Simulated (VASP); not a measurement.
# GaIr2 (Fd-3m) in VASP: single point with PBE

Aim: the single point of GaIr2 with PBE.

Everything below comes from runs of VASP 6.6.1. Logs are shortened: lines on timing, memory, paths and dates and some standing lists are left out, and cuts for length are marked.

## Step 1: The cell of the first run

It takes space group Fd-3m (No. 227, cubic). Conventional cell: a = 7.365 Å, b = 7.365 Å, c = 7.365 Å, α = 90.00°, β = 90.00°, γ = 90.00°. Ga (site symmetry -43m) has 12 Ir at 3.05 Å and 4 Ga at 3.19 Å within 4.0 Å. Within 3.4 Å of Ir (site symmetry -3m) lie 6 Ir at 2.60 Å and 6 Ga at 3.05 Å.

## Step 2: Single point, PBE

INCAR

```
PREC = Accurate ; ENCUT = 500
EDIFF = 1E-6 ; ISMEAR = 0
SIGMA = 0.1 ; LREAL = F
LASPH = T ; NELM = 120
ALGO = Normal ; ISIF = 2
LWAVE = F ; LCHARG = F
GGA = PE ; NBANDS = 40
GGA_COMPAT = F
```

KPOINTS

```
Automatic mesh
0
Gamma
  6 6 6
```

POSCAR

```
GaIr2
1.0
    0.0000000000      3.6823184067      3.6823184067
    3.6823184067      0.0000000000      3.6823184067
    3.6823184067      3.6823184067      0.0000000000
Ga Ir
2 4
Direct
    0.5000000000      0.5000000000      0.5000000000
    0.7500000000      0.7500000000      0.7500000000
    0.1250000000      0.1250000000      0.1250000000
    0.6250000000      0.1250000000      0.1250000000
    0.1250000000      0.1250000000      0.6250000000
    0.1250000000      0.6250000000      0.1250000000
```

Potentials or basis: VASP PAW PBE potentials, release 64 (Ga_d, Ir).

On the command line:

```
$ cat potpaw_PBE.64/Ga_d/POTCAR potpaw_PBE.64/Ir/POTCAR > POTCAR
$ mpirun -np 1 vasp_std > vasp.out
```

OUTCAR:

```text
PREC = Accurate
   ENCUT = 500
   EDIFF = 1E-6
   ISMEAR = 0
   LREAL = F
   LASPH = T
   NELM = 120
   ISIF = 2
   GGA = PE

 ion  position               nearest neighbor table
   1  0.500  0.500  0.500-   4 3.05   6 3.05   6 3.05   3 3.05   4 3.05   5 3.05   3 3.05   4 3.05
                             6 3.05   3 3.05   5 3.05   5 3.05
   2  0.750  0.750  0.750-   4 3.05   6 3.05   5 3.05   3 3.05   4 3.05   6 3.05   3 3.05   4 3.05
                             5 3.05   3 3.05   5 3.05   6 3.05
   3  0.125  0.125  0.125-   4 2.60   5 2.60   6 2.60   5 2.60   6 2.60   4 2.60   1 3.05   2 3.05
                             1 3.05   2 3.05   1 3.05   2 3.05
   4  0.625  0.125  0.125-   3 2.60   5 2.60   6 2.60   3 2.60   5 2.60   6 2.60   1 3.05   2 3.05
                             2 3.05   1 3.05   2 3.05   1 3.05
   5  0.125  0.125  0.625-   3 2.60   3 2.60   4 2.60   6 2.60   6 2.60   4 2.60   1 3.05   2 3.05
                             1 3.05   2 3.05   1 3.05   2 3.05
   6  0.125  0.625  0.125-   3 2.60   5 2.60   3 2.60   4 2.60   5 2.60   4 2.60   1 3.05   2 3.05
                             1 3.05   2 3.05   1 3.05   2 3.05

  LATTYP: Found a face centered cubic cell.
 ALAT       =     7.3646368134

  Lattice vectors:

 A1 = (   0.0000000000,   3.6823184067,   3.6823184067)
 A2 = (   3.6823184067,   0.0000000000,   3.6823184067)
 A3 = (   3.6823184067,   3.6823184067,   0.0000000000)

Analysis of symmetry for initial positions (statically):
=====================================================================
 Subroutine PRICEL returns:
 Original cell was already a primitive cell.

 Routine SETGRP: Setting up the symmetry group for a
 face centered cubic supercell.

 Subroutine GETGRP returns: Found 48 space group operations
 (whereof 24 operations were pure point group operations)
 out of a pool of 48 trial point group operations.

The static configuration has the point symmetry T_d .
 The point group associated with its full space group is O_h .

Analysis of symmetry for dynamics (positions and initial velocities):
=====================================================================
 Subroutine PRICEL returns:
 Original cell was already a primitive cell.

 Routine SETGRP: Setting up the symmetry group for a
 face centered cubic supercell.

 Subroutine GETGRP returns: Found 48 space group operations
 (whereof 24 operations were pure point group operations)
 out of a pool of 48 trial point group operations.

The dynamic configuration has the point symmetry T_d .
[... 102 lines left out ...]
   NSW    =      0    number of steps for IOM
   IBRION =     -1    ionic relax: 0-MD 1-quasi-New 2-CG
   NFREE  =      0    steps in history (QN), initial steepest desc. (CG)
   ISIF   =      2    stress and relaxation
   ISYM   =      2    0-nonsym 1-usesym 2-fastsym
   POTIM  = 0.5000    time-step for ionic-motion
   TEBEG  =    0.0;   TEEND  =   0.0 temperature during run
   PSTRESS=    0.0 pullay stress
   NELECT =      62.0000    total number of electrons
   NUPDOWN=      -1.0000    fix difference up-down
   EMIN   =  10.00;   EMAX   =-10.00  energy-range for DOS
   EFERMI =   0.00;   METHOD = LEGACY
   ISMEAR =     0;   SIGMA  =   0.10  broadening in eV -4-tet -1-fermi 0-gaus
   EFERMI_NEDOS =   21; number of points for ismear=-14 and -15
   IALGO  =     38    algorithm
   IMIX   =      4    mixing-type and parameters
     AMIX     =   0.40;   BMIX     =  1.00
     AMIX_MAG =   1.60;   BMIX_MAG =  1.00
  volume/ion in A,a.u.               =      16.64       112.32
  Fermi-wavevector in a.u.,A,eV,Ry     =   1.396606  2.639204 26.538296  1.950510
  Thomas-Fermi vector in A             =   2.519944
   LORBIT       =      0    0 simple, 1 ext, 2 COOP (PROOUT), +10 PAW based schemes
   GGA     = PE    functional components
   LHFCALC =     F    Hartree Fock is set to
   AEXX    =    0.0000 exact exchange contribution
   IVDW    =     0    specifies the selected vdW correction
   LEPSILON=     F    determine dielectric tensor
   LRPA    =     F    only Hartree local field effects (RPA)
 non-spin polarized calculation
 Gauss-broadening in eV      SIGMA  =   0.10
  energy-cutoff  :      500.00
  volume of cell :       99.86
 maximum number of plane-waves:      2637
 NGX is ok and might be reduce to    40

 number of electron      62.0000017 magnetization

 Free energy of the ion-electron system (eV)
  ---------------------------------------------------
  ext. energy  EPLUGINS =         0.00000000
  ---------------------------------------------------
  free energy    TOTEN  =       -38.96594717 eV

  energy without entropy =      -38.91854260  energy(sigma->0) =      -38.94224489

 E-fermi :   7.3688     XC(G=0): -12.4799

 val. band max:        7.3171725856   @ k =   0.3333   0.1667   0.0000
 cond. band min:       7.3715261695   @ k =   0.5000   0.3333   0.1667
 fundamental gap:      0.0543535839
 Fermi energy:         7.3687592793

 k-point     1 :       0.0000    0.0000    0.0000
  band No.  band energies     occupation
      1      -7.4212      2.00000
      2      -7.4212      2.00000
      3      -7.4212      2.00000
      4      -7.4148      2.00000
      5      -7.4148      2.00000
      6      -7.3473      2.00000
[... 677 lines left out ...]
     39      14.4045      0.00000
     40      14.4045      0.00000

------------------------ aborting loop because EDIFF is reached ----------------------------------------

  FORCE on cell =-STRESS in cart. coord.  units (eV):
  Direction    XX          YY          ZZ          XY          YZ          ZX
  --------------------------------------------------------------------------------------
  -------------------------------------------------------------------------------------
  Total        0.1765388      0.1765388      0.1765388      0.0000000      0.0000000      0.0000000
  in kB        2.8324137      2.8324137      2.8324137      0.0000000      0.0000000      0.0000000
  external PRESSURE =       2.8324137 kB  Pullay stress =       0.0000000 kB

 VOLUME and BASIS-vectors are now :
 -----------------------------------------------------------------------------
  energy-cutoff  :      500.00
  volume of cell :       99.86
      direct lattice vectors                 reciprocal lattice vectors
     0.000000000  3.682318407  3.682318407    -0.135784021  0.135784021  0.135784021
     3.682318407  0.000000000  3.682318407     0.135784021 -0.135784021  0.135784021
     3.682318407  3.682318407  0.000000000     0.135784021  0.135784021 -0.135784021

 POSITION                                       TOTAL-FORCE (eV/Angst)
 -----------------------------------------------------------------------------------
      3.68232      3.68232      3.68232         0.000000     -0.000000     -0.000000
      5.52348      5.52348      5.52348         0.000000      0.000000      0.000000
      0.92058      0.92058      0.92058        -0.000000      0.000000     -0.000000
      0.92058      2.76174      2.76174        -0.000000      0.000000     -0.000000
      2.76174      2.76174      0.92058        -0.000000      0.000000     -0.000000
      2.76174      0.92058      2.76174        -0.000000      0.000000     -0.000000
 -----------------------------------------------------------------------------------
    total drift:                               -0.000000     -0.000000      0.000000

  FREE ENERGIE OF THE ION-ELECTRON SYSTEM (eV)
  ---------------------------------------------------
  free  energy   TOTEN  =       -38.9659471731 eV

  energy  without entropy=      -38.9185425994  energy(sigma->0) =      -38.94224489
```

It took 78 s on 1 thread of Intel Xeon 8481C, shared host; peak memory 0.26 GiB.

Results:

- Free energy: -38.9659 eV
- Pressure: 0.3 GPa
- Band gap on the k mesh: zero (bands 31 and 32 overlap by 0.78 eV)

Caveat: spin-orbit coupling is left out, which moves the levels of the heavy elements.

The gap in the log of VASP goes by the Fermi energy; the results here count the filled bands.